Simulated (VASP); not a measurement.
In2O3:

```
In O
1.0
    -5.08836    5.08836    5.08836
     5.08836   -5.08836    5.08836
     5.08836    5.08836   -5.08836
In O
16 24
Direct
  0.28402 0.53402 0.75000
  0.71598 0.46598 0.25000
  0.00000 0.50000 0.00000
  0.00000 0.00000 0.50000
  0.75000 0.28402 0.53402
  0.25000 0.71598 0.46598
  0.78402 0.03402 0.75000
  0.21598 0.96598 0.25000
  0.53402 0.75000 0.28402
  0.75000 0.78402 0.03402
  0.50000 0.00000 0.00000
  0.50000 0.50000 0.50000
  0.25000 0.21598 0.96598
  0.46598 0.25000 0.71598
  0.96598 0.25000 0.21598
  0.03402 0.75000 0.78402
  0.53689 0.77215 0.54476
  0.77215 0.54476 0.53689
  0.50788 0.23526 0.96311
  0.77261 0.72785 0.26474
  0.22785 0.45524 0.46311
  0.27261 0.00788 0.04476
  0.45524 0.46311 0.22785
  0.95524 0.72739 0.99212
  0.73526 0.22739 0.27215
  0.96311 0.50788 0.23526
  0.23526 0.96311 0.50788
  0.04476 0.27261 0.00788
  0.03689 0.49212 0.76474
  0.72739 0.99212 0.95524
  0.27215 0.73526 0.22739
  0.99212 0.95524 0.72739
  0.72785 0.26474 0.77261
  0.26474 0.77261 0.72785
  0.22739 0.27215 0.73526
  0.49212 0.76474 0.03689
  0.00788 0.04476 0.27261
  0.76474 0.03689 0.49212
  0.54476 0.53689 0.77215
  0.46311 0.22785 0.45524
```

- Program: VASP 6.6.1
- Task: relaxation of cell and atoms
- Functional: PBE
- Potentials or basis: VASP PAW PBE potentials, release 64 (In_d, O)
- Cutoff: 600 eV
- k mesh: 4 × 4 × 4
- Occupations: gaussian, width 0.1 eV
- Spin: no spin polarisation

At the start: pressure 5.5 GPa; volume 13.17 Å³/atom.

Question: How do energy, volume and symmetry change on relaxing?

Answer: Over 5 steps the energy falls by 7.8 meV/atom and the volume is 13.63 Å³/atom (+3.5 %); space group Ia-3 (No. 206, to 0.1 Å) before and after.

Step by step:
| step | energy change (eV) | largest force (eV/Å) | pressure (GPa) | volume (Å³) |
| --- | --- | --- | --- | --- |
| 1 | 0.0000 | 0.0616 | 5.53 | 526.98 |
| 2 | -0.0696 | 0.1417 | -4.27 | 562.44 |
| 3 | -0.3080 | 0.0532 | -0.07 | 545.38 |
| 4 | -0.3080 | 0.0513 | 0.03 | 545.00 |
| 5 | -0.3101 | 0.0266 | 0.03 | 545.17 |

Final structure:
```
CELL_PARAMETERS angstrom
-5.14624 5.14624 5.14624
5.14624 -5.14624 5.14624
5.14624 5.14624 -5.14624
ATOMIC_POSITIONS crystal
In 0.28399 0.53399 0.75000
In 0.71601 0.46601 0.25000
In 0.00000 0.50000 0.00000
In 0.00000 0.00000 0.50000
In 0.75000 0.28399 0.53399
In 0.25000 0.71601 0.46601
In 0.78399 0.03399 0.75000
In 0.21601 0.96601 0.25000
In 0.53399 0.75000 0.28399
In 0.75000 0.78399 0.03399
In 0.50000 0.00000 0.00000
In 0.50000 0.50000 0.50000
In 0.25000 0.21601 0.96601
In 0.46601 0.25000 0.71601
In 0.96601 0.25000 0.21601
In 0.03399 0.75000 0.78399
O 0.53682 0.77222 0.54466
O 0.77222 0.54466 0.53682
O 0.50783 0.23539 0.96318
O 0.77244 0.72778 0.26461
O 0.22778 0.45534 0.46318
O 0.27244 0.00783 0.04466
O 0.45534 0.46318 0.22778
O 0.95534 0.72756 0.99217
O 0.73539 0.22756 0.27222
O 0.96318 0.50783 0.23539
O 0.23539 0.96318 0.50783
O 0.04466 0.27244 0.00783
O 0.03682 0.49217 0.76461
O 0.72756 0.99217 0.95534
O 0.27222 0.73539 0.22756
O 0.99217 0.95534 0.72756
O 0.72778 0.26461 0.77244
O 0.26461 0.77244 0.72778
O 0.22756 0.27222 0.73539
O 0.49217 0.76461 0.03682
O 0.00783 0.04466 0.27244
O 0.76461 0.03682 0.49217
O 0.54466 0.53682 0.77222
O 0.46318 0.22778 0.45534
```

The PBE cell relaxation behind this (40 atoms in its input) needed 19 min (wall time) on one NVIDIA H100 GPU, with one MPI rank of AMD EPYC 7R13 (Zen 3). Launch command: `mpirun -np 1 vasp_std > vasp.out`. The host and GPU were shared, so the time is rough.
